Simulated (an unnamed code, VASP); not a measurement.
This is a calculation of Li2O for VASP 6.6.1.

File INCAR:

```
SYSTEM = Li2O
ALGO     = Normal         ! electronic algorithm
EDIFF    = 1E-6           ! SCF threshold, eV
ENCUT    = 750            ! plane-wave cutoff, eV
GGA      = PE             ! functional
GGA_COMPAT= .False.      
ISIF     = 2              ! what is computed and relaxed
ISMEAR   = 0              ! smearing method
LASPH    = .True.         ! aspherical terms in the spheres
LCHARG   = .False.        ! write CHGCAR
LREAL    = .False.        ! projectors in reciprocal space
LWAVE    = .False.        ! write WAVECAR
NBANDS   = 13             ! bands
NELM     = 120            ! most SCF steps
PREC     = Accurate       ! precision mode
SIGMA    = 0.013000000000000001 ! smearing width, eV
```

Contents of KPOINTS:

```
k-points
0
Gamma
  10 10 10
  0 0 0
```

Contents of POSCAR:

```
Li2O
1.0
    0.0000000000      2.3268543819      2.3268543819
    2.3268543819      0.0000000000      2.3268543819
    2.3268543819      2.3268543819      0.0000000000
O Li
1 2
Direct
    0.0000000000      0.0000000000      0.0000000000
    0.2500000000      0.2500000000      0.2500000000
    0.7500000000      0.7500000000      0.7500000000
```

Potentials or basis: VASP PAW PBE potentials, release 64 (O, Li_sv).

The run is started by

```console
$ cat potpaw_PBE.64/O/POTCAR potpaw_PBE.64/Li_sv/POTCAR > POTCAR
$ mpirun -np 1 vasp_std > vasp.out
```

Q: Set up the same calculation for the unnamed code. Potentials there: unnamed-code PAW.

A: As run (the cutoff follows the program's own potentials):

File input.yaml:

```yaml
crystal:
  lattice:
    - [0.0, 2.3268543819, 2.3268543819]
    - [2.3268543819, 0.0, 2.3268543819]
    - [2.3268543819, 2.3268543819, 0.0]
  atoms:
    - { symbol: O, position: [0.0, 0.0, 0.0] }
    - { symbol: Li, position: [0.25, 0.25, 0.25] }
    - { symbol: Li, position: [0.75, 0.75, 0.75] }
hamiltonian:
  xc: pbe
  pseudopotentials: { kind: paw }
kpoints:
  mp_grid: { grid: [10, 10, 10] }
scf:
  occupations: { method: gaussian, width: 0.013 }
output:
  forces: true
  stress: true
  eigenvalues: true
```

Potentials or basis: unnamed-code PAW.

Command:

```console
$ dft run input.yaml --threads 2 --pin off --max-ram 5632MiB --backend cpu --events-out ev --progress --plain --runs-dir out
```

Both were run:

|  | VASP | unnamed code | unnamed code less VASP |
| --- | --- | --- | --- |
| gap on the k mesh at the Fermi level (eV) | 4.94 | 4.95 | +0.012 |
| least direct gap on the mesh (eV) | 5.11 | 5.11 | -0.001 |
| pressure (GPa) | -1.7 | -1.4 | +0.35 |

Cost of the runs:

- unnamed code: 0.3 s of wall time on 2 threads of an Intel Xeon 6975P-C (Granite Rapids), started by `dft run input.yaml --threads 2 --pin off --max-ram 5632MiB --backend cpu --events-out ev --progress --plain --runs-dir out`.

Each run was timed once on a shared host, so it is rough. A run may also have computed things that aren't shown. The unnamed code was a development build. These times show the scale of the cost.
